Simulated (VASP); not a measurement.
Write the native input for VASP 6.6.1 that does the following.

```
Task                   : single point
Functional             : LDA
Potentials or basis    : VASP PAW LDA potentials, release 64 (Mn_pv)
Cutoff                 : 520 eV
k mesh                 : 17 × 17 × 9
Occupations            : fermi-dirac, width 0.1 eV
Spin                   : no spin polarisation
Dipole correction      : no
Further INCAR settings : ALGO = Normal; EDIFF = 1e-06; NBANDS = 20
```

The structure of Mn lies in POSCAR:

```
Mn
1.0
    2.4645897275      0.0000000000      0.0000000000
   -1.2322948637      2.1343973139      0.0000000000
    0.0000000000      0.0000000000      3.9742618772
Mn
2
Direct
    0.3333333333      0.6666666667      0.2500000000
    0.6666666667      0.3333333333      0.7500000000
```

This cell differs from its parent crystal: volume scaled by 1.04.

These files were run (other wordings do the same):

INCAR

```
PREC = Accurate
ENCUT = 520
EDIFF = 1E-6
ISMEAR = -1
SIGMA = 0.1
LREAL = False
LASPH = True
NELM = 80
ALGO = Normal
ISIF = 2
LWAVE = False
LCHARG = False
NBANDS = 20
```

KPOINTS

```
Automatic mesh
0
Gamma
  17 17 9
```

Potentials or basis: VASP PAW LDA potentials, release 64 (Mn_pv).

Launch:

```sh
$ cat potpaw_LDA.64/Mn_pv/POTCAR > POTCAR
$ mpirun -np 1 vasp_std > vasp.out
```

It gave:

| Property | Result |
| --- | --- |
| Pressure | -11.6 GPa |
| Band gap on the k mesh | zero (band 13 reaches 11.57 eV, above the bottom of band 14 at 9.53 eV) |

Caveat: the run has no spin polarisation.

Wall time 27 s on 1 thread of AMD EPYC 9R45 96-Core Processor (Zen 5), with other jobs on the host, peak memory 0.13 GiB.
